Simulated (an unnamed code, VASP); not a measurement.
Two plane-wave programs on Hf3H4C2

The input INCAR:

```
ALGO     = Normal         # electronic algorithm
EDIFF    = 1E-6           # SCF threshold, eV
EDIFFG   = -0.04          # ionic threshold
ENCUT    = 600            # plane-wave cutoff, eV
GGA      = PE             # functional
IBRION   = 2              # ionic algorithm
ISIF     = 3              # what is computed and relaxed
ISMEAR   = 0              # smearing method
LASPH    = T              # aspherical terms in the spheres
LCHARG   = F              # write CHGCAR
LREAL    = F              # projectors in reciprocal space
LWAVE    = F              # write WAVECAR
NELM     = 100            # most SCF steps
NSW      = 90             # ionic steps
PREC     = Accurate       # precision mode
SIGMA    = 0.1            # smearing width, eV
```

File KPOINTS:

```
k-points
0
Gamma
  3 3 6
```

POSCAR

```
Hf3H4C2
1.0
    6.5606869900      0.0000000000      0.0000000000
   -3.2803435000      5.6817216000      0.0000000000
    0.0000000000      0.0000000000      2.9940506900
Hf H C
3 4 2
Direct
    0.9607892600      0.5828689300      0.5000000000
    0.4171310700      0.3779203300      0.5000000000
    0.6220796700      0.0392107400      0.5000000000
    0.7428031600      0.7445530300      0.0000000000
    0.2554469700      0.9982501300      0.0000000000
    0.0017498700      0.2571968400      0.0000000000
    0.3333333300      0.6666666700      0.0000000000
    0.0000000000      0.0000000000      0.5000000000
    0.6666666700      0.3333333300      0.0000000000
```

Input for the unnamed code:

```yaml
crystal:
  lattice:
    - [6.56068699, 0.0, 0.0]
    - [-3.2803435, 5.6817216, 0.0]
    - [0.0, 0.0, 2.99405069]
  atoms:
    - { symbol: Hf, position: [0.96078926, 0.58286893, 0.5] }
    - { symbol: Hf, position: [0.41713107, 0.37792033, 0.5] }
    - { symbol: Hf, position: [0.62207967, 0.03921074, 0.5] }
    - { symbol: H, position: [0.74280316, 0.74455303, 0.0] }
    - { symbol: H, position: [0.25544697, 0.99825013, 0.0] }
    - { symbol: H, position: [0.00174987, 0.25719684, 0.0] }
    - { symbol: H, position: [0.33333333, 0.66666667, 0.0] }
    - { symbol: C, position: [0.0, 0.0, 0.5] }
    - { symbol: C, position: [0.66666667, 0.33333333, 0.0] }
basis:
  ecutwfc: 420
kpoints:
  mp_grid: { grid: [3, 3, 6] }
hamiltonian:
  xc: pbe
scf:
  occupations: { method: gaussian, width: 0.1 }
  lower_state_search: "off"
output:
  forces: true
  stress: true
  eigenvalues: true
relax:
  adjacent_minimum: "off"
  f_tol: 0.04
  max_steps: 70
  cell: { stress_tol: 0.4 }
```

Change from the starting cell: species swapped into the Tm3In4Co2 type (P-6, No. 174).

Alike in both runs: task relaxation of cell and atoms; functional PBE; k mesh 3 × 3 × 6; occupations gaussian, width 0.1 eV; no spin polarisation.

|  | VASP | unnamed code |
| --- | --- | --- |
| version | VASP 6.6.1 | unnamed code |
| potentials or method | VASP PAW PBE potentials, release 64 (Hf_pv, H, C), cutoff 600 eV | scalar-relativistic, plane waves, PAW |
| valence electrons in the cell | 42 | 90 |

The unnamed code gave:

- gap on the k mesh at the Fermi level, each at its own relaxed structure (eV): 0.17
- relaxed volume (Å³/atom): 10.42
- relaxed cell length with the largest relative difference (Å): 3.208

Question: Estimate VASP's values.

Answer: gap on the k mesh at the Fermi level, each at its own relaxed structure (eV): 0.16; relaxed volume (Å³/atom): 10.41; relaxed cell length with the largest relative difference (Å): 3.207.

VASP's potentials hold 42 valence electrons a cell and the unnamed code's 90, so a difference there can come from the potentials and not from the codes.

Spin-orbit coupling is off throughout. Noted on VASP's run: the volume moved by over 15 %.

How long it took:

|  | unnamed code | VASP |
| --- | --- | --- |
| wall time | 256 s | not given |
| run on | 1 thread | 1 core |
| processor | Arm Neoverse N1 | Intel Xeon Platinum 8259CL (Skylake/Cascade Lake) |
| launch command | `dft run input.yaml --threads 1 --pin off --max-ram 2560MiB --backend cpu --events-out ev --progress --plain --runs-dir out` | `mpirun -np 1 vasp_std > vasp.out` |

Each run was timed once on a host shared with other jobs, which can slow it. The unnamed code's time covers its whole relaxation, of 14 steps. The unnamed code was a development build.
